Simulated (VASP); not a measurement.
# AgPdO2 (Pm) in VASP: notebook, part 2 of 2

VASP 6.6.1. The steps go on from the part before.

## 4. Single point, LDA (shortest bond scaled by 0.7)

File INCAR:

```
SYSTEM = AgPdO2
ALGO = Normal ; EDIFF = 1E-7
ENCUT = 520 ; GGA = CA
ISIF = 2 ; ISMEAR = -1
LASPH = .TRUE. ; LCHARG = .FALSE.
LREAL = .FALSE. ; LWAVE = .FALSE.
NBANDS = 24 ; NELM = 80
PREC = Accurate ; SIGMA = 0.05
```

File KPOINTS:

```
k-points
0
G
  8 7 5
  0 0 0
```

File POSCAR:

```
AgPdO2
1.0
    3.0045097400      0.0000000000      0.0000000000
    0.0000000000      3.3471709200      0.0000000000
    0.0000000000      0.0000000000      5.4231404900
Ag Pd O
1 1 2
Direct
    0.5000000000      0.5000000000      0.5000000000
   -0.0750000000      0.0000000000      0.0369063795
    0.5750000000      0.0000000000      0.2091361505
    0.5000000000      0.0000000000      0.7539574700
```

Potentials or basis: VASP PAW LDA potentials, release 64 (Ag, Pd, O).

On the command line:

```sh
$ cat potpaw_LDA.64/Ag/POTCAR potpaw_LDA.64/Pd/POTCAR potpaw_LDA.64/O/POTCAR > POTCAR
$ mpirun -np 1 vasp_std > vasp.out
```

OUTCAR:

```text
SYSTEM = AgPdO2
   EDIFF = 1E-7
   ENCUT = 520
   GGA = CA
   ISIF = 2
   ISMEAR = -1
   LASPH = .TRUE.
   LREAL = .FALSE.
   NELM = 80
   PREC = Accurate

 ion  position               nearest neighbor table
   1  0.500  0.500  0.500-   4 2.17   4 2.17   3 2.31   3 2.31   2 3.28   2 3.28   2 3.48   2 3.48

   2  0.925  0.000  0.037-   3 1.41   4 2.00   3 2.16   4 2.31   1 3.28   1 3.28   1 3.48   1 3.48

   3  0.575  0.000  0.209-   2 1.41   2 2.16   1 2.31   1 2.31
   4  0.500  0.000  0.754-   2 2.00   1 2.17   1 2.17   2 2.31

  LATTYP: Found a simple orthorhombic cell.
 ALAT       =     3.0045097400
 B/A-ratio  =     1.1140489496
 C/A-ratio  =     1.8050001362

  Lattice vectors:

 A1 = (   3.0045097400,   0.0000000000,   0.0000000000)
 A2 = (   0.0000000000,   3.3471709200,   0.0000000000)
 A3 = (   0.0000000000,   0.0000000000,   5.4231404900)

Analysis of symmetry for initial positions (statically):
=====================================================================
 Subroutine PRICEL returns:
 Original cell was already a primitive cell.

 Routine SETGRP: Setting up the symmetry group for a
 simple orthorhombic supercell.

 Subroutine GETGRP returns: Found  2 space group operations
 (whereof  2 operations were pure point group operations)
 out of a pool of  8 trial point group operations.

The static configuration has the point symmetry C_1h.

Analysis of symmetry for dynamics (positions and initial velocities):
=====================================================================
 Subroutine PRICEL returns:
 Original cell was already a primitive cell.

 Routine SETGRP: Setting up the symmetry group for a
 simple orthorhombic supercell.

 Subroutine GETGRP returns: Found  2 space group operations
 (whereof  2 operations were pure point group operations)
 out of a pool of  8 trial point group operations.

The dynamic configuration has the point symmetry C_1h.

[... 118 lines left out ...]
   EFERMI_NEDOS =   21; number of points for ismear=-14 and -15
   IALGO  =     38    algorithm
   IMIX   =      4    mixing-type and parameters
     AMIX     =   0.40;   BMIX     =  1.00
     AMIX_MAG =   1.60;   BMIX_MAG =  1.00
  volume/ion in A,a.u.               =      13.63        92.01
  Fermi-wavevector in a.u.,A,eV,Ry     =   1.384667  2.616641 26.086489  1.917303
  Thomas-Fermi vector in A             =   2.509150
   LORBIT       =      0    0 simple, 1 ext, 2 COOP (PROOUT), +10 PAW based schemes
   GGA     = CA    functional components
   LHFCALC =     F    Hartree Fock is set to
   AEXX    =    0.0000 exact exchange contribution
   IVDW    =     0    specifies the selected vdW correction
   LEPSILON=     F    determine dielectric tensor
   LRPA    =     F    only Hartree local field effects (RPA)
 non-spin polarized calculation
  energy-cutoff  :      520.00
  volume of cell :       54.54
 maximum number of plane-waves:      1491
 NGX is ok and might be reduce to    24
   NGX = 11   NGY = 13   NGZ = 21

 number of electron      32.9999999 magnetization

 Free energy of the ion-electron system (eV)
  ---------------------------------------------------
  ext. energy  EPLUGINS =         0.00000000
  ---------------------------------------------------
  free energy    TOTEN  =       -16.41490823 eV

  energy without entropy =      -16.39913461  energy(sigma->0) =      -16.40702142

 E-fermi :   6.0212     XC(G=0): -11.6603

 val. band max:        5.9852143237   @ k =   0.5000   0.1429   0.0000
 cond. band min:       6.0319426083   @ k =   0.2500   0.1429   0.4000
 fundamental gap:      0.0467282846
 Fermi energy:         6.0211844235

 k-point     1 :       0.0000    0.0000    0.0000
  band No.  band energies     occupation
      1     -15.8501      2.00000
      2     -11.9797      2.00000
      3      -4.4300      2.00000
      4      -4.1589      2.00000
      5      -2.6878      2.00000
      6       0.1268      2.00000
[... 637 lines left out ...]
     23      17.3942      0.00000
     24      18.7148      0.00000

 [... further k-points ...]

------------------------ aborting loop because EDIFF is reached ----------------------------------------

  FORCE on cell =-STRESS in cart. coord.  units (eV):
  Direction    XX          YY          ZZ          XY          YZ          ZX
  --------------------------------------------------------------------------------------
  -------------------------------------------------------------------------------------
  Total       25.1455307     -0.8885108     18.8198289      0.0000000      0.0000000    -21.2917989
  in kB      738.7015788    -26.1018294    552.8711036      0.0000000      0.0000000   -625.4902957
  external PRESSURE =     421.8236177 kB  Pullay stress =       0.0000000 kB

 VOLUME and BASIS-vectors are now :
 -----------------------------------------------------------------------------
  energy-cutoff  :      520.00
  volume of cell :       54.54
      direct lattice vectors                 reciprocal lattice vectors
     3.004509740  0.000000000  0.000000000     0.332833003  0.000000000  0.000000000
     0.000000000  3.347170920  0.000000000     0.000000000  0.298759766  0.000000000
     0.000000000  0.000000000  5.423140490     0.000000000  0.000000000  0.184395002

 POSITION                                       TOTAL-FORCE (eV/Angst)
 -----------------------------------------------------------------------------------
      1.50225      1.67359      2.71157         0.197680      0.000000      0.536236
      2.77917      0.00000      0.20015        25.812408      0.000000    -24.371086
      1.72759      0.00000      1.13417       -24.838419      0.000000     23.399133
      1.50225      0.00000      4.08882        -1.171669      0.000000      0.435717
 -----------------------------------------------------------------------------------
    total drift:                                0.000246      0.000000      0.000059

  FREE ENERGIE OF THE ION-ELECTRON SYSTEM (eV)
  ---------------------------------------------------
  free  energy   TOTEN  =       -16.4149082344 eV

  energy  without entropy=      -16.3991346066  energy(sigma->0) =      -16.40702142
```

stdout:

```text
POSCAR found type information on POSCAR AgPdO
 POSCAR found :  3 types and       4 ions
 scaLAPACK will be used
 LDA part: xc-table for (Slater(with rela. corr.)+CA(PZ))
 , standard interpolation
 POSCAR, INCAR and KPOINTS ok, starting setup
 FFT: planning ... GRIDC
 FFT: planning ... GRID_SOFT
 FFT: planning ... GRID
 WAVECAR not read
 entering main loop
```

Run time: 99 s. Hardware: 1 thread of Intel Xeon Platinum 8259CL at 2.50GHz (Skylake/Cascade Lake), shared host; peak memory 0.23 GiB.

What came out:

```yaml
Free_energy: -16.4149 eV
Pressure: 42.2 GPa
Largest_force: 35.500 eV/Å
Band_gap_on_the_k_mesh: zero (an odd number of electrons rules out a gap without spin polarisation)
```

Forces on the atoms (eV/Å):
```
Ag    0.198   0.000   0.536
Pd   25.812   0.000 -24.371
O   -24.838   0.000  23.399
O    -1.172   0.000   0.436
```

Stress tensor (GPa, compression positive):
```
 73.87   0.00 -62.55
  0.00  -2.61   0.00
-62.55   0.00  55.29
```

Levels at points of the mesh, in eV from the Fermi level:
```csv
k point,band 14,band 15,band 16,band 17,band 18,band 19
"(0.00, 0.00, 0.00)",-2.19,-2.16,-0.05,0.29,0.67,2.69
"(0.50, 0.00, 0.00)",-2.41,-1.68,-0.75,0.25,1.04,3.40
```

Caveat: the cell differs from its parent crystal (shortest bond scaled by 0.7); atoms lie so close that the PAW spheres overlap strongly, which falsifies energies and pressures; the stress differs along the axes, from -3 to 74 GPa; an odd number of electrons without spin polarisation forces a metal; a magnetic or distorted state may lie lower.

The gap in the log of VASP goes by the Fermi energy; the results here count the filled bands.